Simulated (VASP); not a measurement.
# SnTe in VASP: settings compared

The runs below take SnTe through single point, with r2SCAN, HSE06, PBE.

Program: VASP 6.6.1. These are calculated values, not measurements. Logs are shortened: lines on timing, memory, paths and dates and some standing lists are left out, and cuts for length are marked.

## Step 1: The cell of the first run

It takes space group R-3m (No. 166, trigonal). The conventional cell has a = 4.601 Å, b = 4.601 Å, c = 10.797 Å, α = 90.00°, β = 90.00°, γ = 120.00°. Within 4.2 Å of Sn (site symmetry -3m) lie 6 Te at 3.21 Å. Within 4.2 Å of Te (site symmetry -3m) lie 6 Sn at 3.21 Å.

## Step 2: Single point, r2SCAN, non-collinear spin, zero start, spin-orbit coupling (epitaxial 111 strain +2.0%)

The input, POSCAR:

```
SnTe
1.0
   -0.0908697655      3.1622471869      3.1622471869
    3.1622471869     -0.0908697655      3.1622471869
    3.1622471869      3.1622471869     -0.0908697655
Sn Te
1 1
Direct
    0.0000000000      0.0000000000      0.0000000000
    0.5000000000      0.5000000000      0.5000000000
```

The input, INCAR.step1:

```
SYSTEM = SnTe
PREC = Accurate
ENCUT = 520
ISMEAR = -1
SIGMA = 0.02
LREAL = .False.
LASPH = .True.
NELM = 150
LNONCOLLINEAR = .True.
MAGMOM = 0 0 0 0 0 0
LSORBIT = .True.
GGA_COMPAT = .False.
NBANDS = 32
GGA = PE
ALGO = Normal
EDIFF = 1E-4
LWAVE = .True.
LCHARG = .False.
```

The input, INCAR.step2:

```
SYSTEM = SnTe
PREC = Accurate
ENCUT = 520
EDIFF = 1E-6
ISMEAR = -1
SIGMA = 0.02
LREAL = .False.
LASPH = .True.
NELM = 150
ALGO = Normal
ISIF = 2
LWAVE = .False.
LCHARG = .True.
LNONCOLLINEAR = .True.
MAGMOM = 0 0 0 0 0 0
LORBIT = 11
LSORBIT = .True.
GGA_COMPAT = .False.
LORBMOM = .True.
METAGGA = R2SCAN
LMIXTAU = .True.
LVHAR = .True.
NBANDS = 32
ISTART = 1
```

The input, KPOINTS:

```
regular mesh
0
Gamma
  8 8 8
  0 0 0
```

Potentials or basis: VASP PAW PBE potentials, release 64 (Sn_d, Te).

Launch:

```
$ cat potpaw_PBE.64/Sn_d/POTCAR potpaw_PBE.64/Te/POTCAR > POTCAR
$ cp INCAR.step1 INCAR
$ mpirun -np 1 vasp_ncl > vasp.out
$ cp INCAR.step2 INCAR
$ mpirun -np 1 vasp_ncl > vasp.out
```

OUTCAR:

```text
SYSTEM = SnTe
   PREC = Accurate
   ENCUT = 520
   EDIFF = 1E-6
   ISMEAR = -1
   LREAL = .False.
   LASPH = .True.
   NELM = 150
   ISIF = 2
   LNONCOLLINEAR = .True.
   LORBIT = 11
   LSORBIT = .True.
   METAGGA = R2SCAN
   ISTART = 1

 ion  position               nearest neighbor table
   1  0.000  0.000  0.000-   2 3.21   2 3.21   2 3.21   2 3.21   2 3.21   2 3.21
   2  0.500  0.500  0.500-   1 3.21   1 3.21   1 3.21   1 3.21   1 3.21   1 3.21

  LATTYP: Found a trigonal (rhomboedric) cell.
 ALAT       =     4.4730159687
 COS(alpha) =     0.4710696879

  Lattice vectors:

 A1 = (  -0.0908697655,   3.1622471869,   3.1622471869)
 A2 = (   3.1622471869,  -0.0908697655,   3.1622471869)
 A3 = (   3.1622471869,   3.1622471869,  -0.0908697655)

Analysis of symmetry for initial positions (statically):
=====================================================================
 Subroutine PRICEL returns:
 Original cell was already a primitive cell.

 Routine SETGRP: Setting up the symmetry group for a
 trigonal (rhombohedral) supercell.

 Subroutine GETGRP returns: Found 12 space group operations
 (whereof 12 operations were pure point group operations)
 out of a pool of 12 trial point group operations.

The static configuration has the point symmetry D_3d.

Analysis of symmetry for dynamics (positions and initial velocities):
=====================================================================
 Subroutine PRICEL returns:
 Original cell was already a primitive cell.

 Routine SETGRP: Setting up the symmetry group for a
 trigonal (rhombohedral) supercell.

 Subroutine GETGRP returns: Found 12 space group operations
 (whereof 12 operations were pure point group operations)
 out of a pool of 12 trial point group operations.

The dynamic configuration has the point symmetry D_3d.

Analysis of structural, dynamic, and magnetic symmetry:
=====================================================================
 Subroutine PRICEL returns:
 Original cell was already a primitive cell.

 Routine SETGRP: Setting up the symmetry group for a
 trigonal (rhombohedral) supercell.

 Subroutine GETGRP returns: Found 12 space group operations
 (whereof 12 operations were pure point group operations)
 out of a pool of 12 trial point group operations.

The overall configuration has the point symmetry D_3d.

 Subroutine INISYM returns: Found 12 space group operations
 (whereof 12 operations are pure point group operations),
 and found     1 'primitive' translations

----------------------------------------------------------------------------------------

                                     Primitive cell

  volume of cell :      65.9690

  direct lattice vectors                    reciprocal lattice vectors
    -0.090869766  3.162247187  3.162247187    -0.151458226  0.155939269  0.155939269
     3.162247187 -0.090869766  3.162247187     0.155939269 -0.151458226  0.155939269
     3.162247187  3.162247187 -0.090869766     0.155939269  0.155939269 -0.151458226

  length of vectors
     4.473015969  4.473015969  4.473015969     0.267532624  0.267532624  0.267532624

  position of ions in fractional coordinates (direct lattice)
     0.000000000  0.000000000  0.000000000
     0.500000000  0.500000000  0.500000000

  ion indices of the primitive-cell ions
   primitive index   ion index
                 1           1
                 2           2

----------------------------------------------------------------------------------------

 KPOINTS: regular mesh

Automatic generation of k-mesh.
 Grid dimensions read from file:
 generate k-points for:    8    8    8

 Generating k-lattice:

  Cartesian coordinates                     Fractional coordinates (reciprocal lattice)
    -0.018932278  0.019492409  0.019492409     0.125000000 -0.000000000 -0.000000000
[... 96 lines left out ...]
 number of electron      20.0000000 magnetization       0.0000000     -0.0000000     -0.0000000

 number of electron      20.0000000 magnetization      -0.0000000      0.0000000      0.0000000

 Free energy of the ion-electron system (eV)
  ---------------------------------------------------
  ext. energy  EPLUGINS =         0.00000000
  ---------------------------------------------------
  free energy    TOTEN  =       -50.81337707 eV

  energy without entropy =      -50.81317299  energy(sigma->0) =      -50.81327503

 E-fermi :   6.3700     XC(G=0):  -9.8150

 val. band max:        6.3605796494   @ k =   0.5000   0.0000   0.0000
 cond. band min:       6.4283699114   @ k =   0.5000   0.0000   0.0000
 fundamental gap:      0.0677902620
 Fermi energy:         6.3699654064

 k-point     1 :       0.0000    0.0000    0.0000
  band No.  band energies     occupation
      1     -16.9947      1.00000
      2     -16.9947      1.00000
      3     -16.9928      1.00000
      4     -16.9928      1.00000
      5     -15.9545      1.00000
      6     -15.9545      1.00000
[... 829 lines left out ...]
     31      14.9680      0.00000
     32      14.9680      0.00000

 [... further k-points ...]

------------------------ aborting loop because EDIFF is reached ----------------------------------------

  FORCE on cell =-STRESS in cart. coord.  units (eV):
  Direction    XX          YY          ZZ          XY          YZ          ZX
  --------------------------------------------------------------------------------------
  -------------------------------------------------------------------------------------
  Total       -0.3606313     -0.3606313     -0.3606313      0.1798848      0.1798848      0.1798848
  in kB       -8.7585860     -8.7585860     -8.7585860      4.3688300      4.3688300      4.3688300
  external PRESSURE =      -8.7585860 kB  Pullay stress =       0.0000000 kB

 VOLUME and BASIS-vectors are now :
 -----------------------------------------------------------------------------
  energy-cutoff  :      520.00
  volume of cell :       65.97
      direct lattice vectors                 reciprocal lattice vectors
    -0.090869766  3.162247187  3.162247187    -0.151458226  0.155939269  0.155939269
     3.162247187 -0.090869766  3.162247187     0.155939269 -0.151458226  0.155939269
     3.162247187  3.162247187 -0.090869766     0.155939269  0.155939269 -0.151458226

 POSITION                                       TOTAL-FORCE (eV/Angst)
 -----------------------------------------------------------------------------------
      0.00000      0.00000      0.00000         0.000000     -0.000000     -0.000000
      3.11681      3.11681      3.11681        -0.000000      0.000000      0.000000
 -----------------------------------------------------------------------------------
    total drift:                               -0.000000      0.000000      0.000000

  FREE ENERGIE OF THE ION-ELECTRON SYSTEM (eV)
  ---------------------------------------------------
  free  energy   TOTEN  =       -50.8133770714 eV

  energy  without entropy=      -50.8131729924  energy(sigma->0) =      -50.81327503

 orbital moment (x)

 # of ion     p       d       tot
 ----------------------------------------
  1        -0.000   0.000  -0.000
  2        -0.000  -0.000  -0.000
 ----------------------------------------
           -0.000   0.000  -0.000

 orbital moment (y)

 # of ion     p       d       tot
 ----------------------------------------
  1         0.000  -0.000   0.000
  2         0.000   0.000   0.000
 ----------------------------------------
            0.000  -0.000   0.000

 orbital moment (z)

 # of ion     p       d       tot
 ----------------------------------------
  1         0.000   0.000   0.000
  2         0.000   0.000   0.000
 ----------------------------------------
            0.000   0.000   0.000

 Spin-Orbit-Coupling matrix elements

 Ion:    1  E_soc:     -0.0899924
 l=   1
     0.0000000    -0.0089994    -0.0089994
    -0.0089994     0.0000000    -0.0089994
    -0.0089994    -0.0089994     0.0000000
 l=   2
     0.0000000    -0.0011891     0.0000000    -0.0011891    -0.0048102
    -0.0011891     0.0000000    -0.0036077    -0.0011891    -0.0012026
     0.0000000    -0.0036077     0.0000000    -0.0036077     0.0000000
    -0.0011891    -0.0011891    -0.0036077     0.0000000    -0.0012026
    -0.0048102    -0.0012026     0.0000000    -0.0012026     0.0000000
 l=   3
     0.0000000     0.0000000     0.0000000     0.0000000     0.0000000     0.0000000     0.0000000
     0.0000000     0.0000000     0.0000000     0.0000000     0.0000000     0.0000000     0.0000000
     0.0000000     0.0000000     0.0000000     0.0000000     0.0000000     0.0000000     0.0000000
     0.0000000     0.0000000     0.0000000     0.0000000     0.0000000     0.0000000     0.0000000
     0.0000000     0.0000000     0.0000000     0.0000000     0.0000000     0.0000000     0.0000000
     0.0000000     0.0000000     0.0000000     0.0000000     0.0000000     0.0000000     0.0000000
     0.0000000     0.0000000     0.0000000     0.0000000     0.0000000     0.0000000     0.0000000

 Ion:    2  E_soc:     -0.1911881
 l=   1
     0.0000000    -0.0318605    -0.0318605
    -0.0318605     0.0000000    -0.0318605
    -0.0318605    -0.0318605     0.0000000
 l=   2
     0.0000000    -0.0000096     0.0000000    -0.0000096     0.0000054
    -0.0000096     0.0000000     0.0000041    -0.0000096     0.0000014
     0.0000000     0.0000041     0.0000000     0.0000041     0.0000000
    -0.0000096    -0.0000096     0.0000041     0.0000000     0.0000014
     0.0000054     0.0000014     0.0000000     0.0000014     0.0000000
 l=   3
     0.0000000     0.0000000     0.0000000     0.0000000     0.0000000     0.0000000     0.0000000
     0.0000000     0.0000000     0.0000000     0.0000000     0.0000000     0.0000000     0.0000000
     0.0000000     0.0000000     0.0000000     0.0000000     0.0000000     0.0000000     0.0000000
     0.0000000     0.0000000     0.0000000     0.0000000     0.0000000     0.0000000     0.0000000
     0.0000000     0.0000000     0.0000000     0.0000000     0.0000000     0.0000000     0.0000000
     0.0000000     0.0000000     0.0000000     0.0000000     0.0000000     0.0000000     0.0000000
     0.0000000     0.0000000     0.0000000     0.0000000     0.0000000     0.0000000     0.0000000

 total charge

# of ion       s       p       d       tot
------------------------------------------
    1        1.348   0.719   9.975  12.041
    2        1.382   1.995   0.026   3.403
--------------------------------------------------
tot          2.730   2.714  10.001  15.445

 magnetization (x)

# of ion       s       p       d       tot
------------------------------------------
    1        0.000  -0.000   0.000  -0.000
    2        0.000  -0.000   0.000  -0.000
--------------------------------------------------
tot          0.000  -0.000   0.000  -0.000

 magnetization (y)

# of ion       s       p       d       tot
------------------------------------------
    1       -0.000   0.000  -0.000  -0.000
    2        0.000  -0.000   0.000  -0.000
--------------------------------------------------
tot         -0.000   0.000  -0.000  -0.000

 magnetization (z)

# of ion       s       p       d       tot
------------------------------------------
    1        0.000   0.000  -0.000  -0.000
    2        0.000  -0.000   0.000  -0.000
--------------------------------------------------
tot          0.000  -0.000  -0.000  -0.000
```

Wall time 13 min (1 thread of Intel Xeon 6975P-C (Granite Rapids), shared host); peak memory 0.58 GiB.

Results:

```yaml
Free_energy: -50.8134 eV
Pressure: -0.9 GPa
Net_moment: 0.00 μB per cell
Valence_electrons_inside_the_program's_atomic_spheres: Sn 12.04; Te 3.40
```

Moments on the atoms (μB; x, y, z):
```
Sn  0.00 0.00 0.00
Te  0.00 0.00 0.00
```

Caveat: the cell differs from its parent crystal (epitaxial 111 strain +2.0%); the PAW data sets were made with another functional, which shifts forces and pressure a little.

(Part 1 of 2 ends here.)
